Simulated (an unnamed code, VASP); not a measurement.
**One calculation of PtSe2, two programs**

```
CELL_PARAMETERS angstrom
5.55192 3.20540 0.00000
-5.55192 3.20540 0.00000
0.00000 0.00000 20.82000
ATOMIC_POSITIONS crystal
Se 0.33333 0.33333 0.35518
Se 0.66987 0.00303 0.35518
Se 0.00020 0.66989 0.35518
Se 0.33612 0.00087 0.48232
Se 0.66495 0.66713 0.48232
Se 0.00235 0.33829 0.48233
Pt 0.00113 0.00210 0.41968
Pt 0.33447 0.66875 0.41812
Pt 0.66781 0.33543 0.41877
```

Alike in both runs: task single point; functional PBE; dispersion D4; k mesh 6 × 6 × 1; occupations gaussian, width 0.04 eV; no spin polarisation.

```csv
,VASP,unnamed code
version,VASP 6.6.1,unnamed code
potentials or method,"VASP PAW PBE potentials, release 64 (Se, Pt), cutoff 400 eV","scalar-relativistic, plane waves, PAW"
valence electrons in the cell,66,150
```

The unnamed code gave:

```
gap on the k mesh at the Fermi level (eV) : 1.45
least direct gap on the mesh (eV)         : 1.53
rms of the force components (eV/Å)        : 0.031
```

Estimate VASP's values.

gap on the k mesh at the Fermi level (eV): 1.44; least direct gap on the mesh (eV): 1.53; rms of the force components (eV/Å): 0.031.

VASP's potentials hold 66 valence electrons a cell and the unnamed code's 150, so a difference there can come from the potentials and not from the codes. The unnamed code's warnings: near symmetry operation missed by atoms.

Neither program's run includes spin-orbit coupling.

Time and hardware:

|  | VASP | unnamed code |
| --- | --- | --- |
| wall time | not given | 46 s |
| run on | 1 core | 4 threads |
| processor | Intel Xeon Platinum 8375C (Ice Lake) | Intel Xeon at 2.7 GHz |
| launch command | `mpirun -np 1 vasp_std > vasp.out` | `dft run input.yaml --threads 4 --pin off --max-ram 12288MiB --backend cpu --events-out ev --progress --plain --runs-dir out` |

Each run was timed once on a shared host, so it is rough. A time includes anything else that the run computed. The unnamed code was a development build. These times show the scale of the cost.
